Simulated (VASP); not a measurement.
MoS2, 3 atoms in the cell. The cell holds a sheet with vacuum, 3 atoms: a = 3.117 Å, b = 3.117 Å, c = 30.040 Å, α = 90.00°, β = 90.00°, γ = 120.00°. 

* Program: VASP 6.6.1
* Task: single point
* Functional: PBEsol
* Dispersion: D3(BJ)
* Potentials or basis: VASP PAW PBE potentials, release 64 (S, Mo_sv)
* Cutoff: 400 eV
* k mesh: 12 × 12 × 1
* Occupations: gaussian, width 0.03 eV
* Spin: no spin polarisation
* Dipole correction: yes
* Further INCAR settings: ALGO = Normal; EDIFF = 1e-06; NBANDS = 20; NELMDL = -8

Potentials or basis: VASP PAW PBE potentials, release 64 (S, Mo_sv).

Launch:

```console
$ cat potpaw_PBE.64/S/POTCAR potpaw_PBE.64/Mo_sv/POTCAR > POTCAR
$ mpirun -np 1 vasp_std > vasp.out
```

Hardware: 1 thread of Intel Xeon 8481C, on a shared host.

How long does it take, and how much memory?

Wall time 2.6 min on 1 thread of Intel Xeon 8481C (shared host), peak memory 0.3 GiB. Counts: scf iterations 26, k points 19.
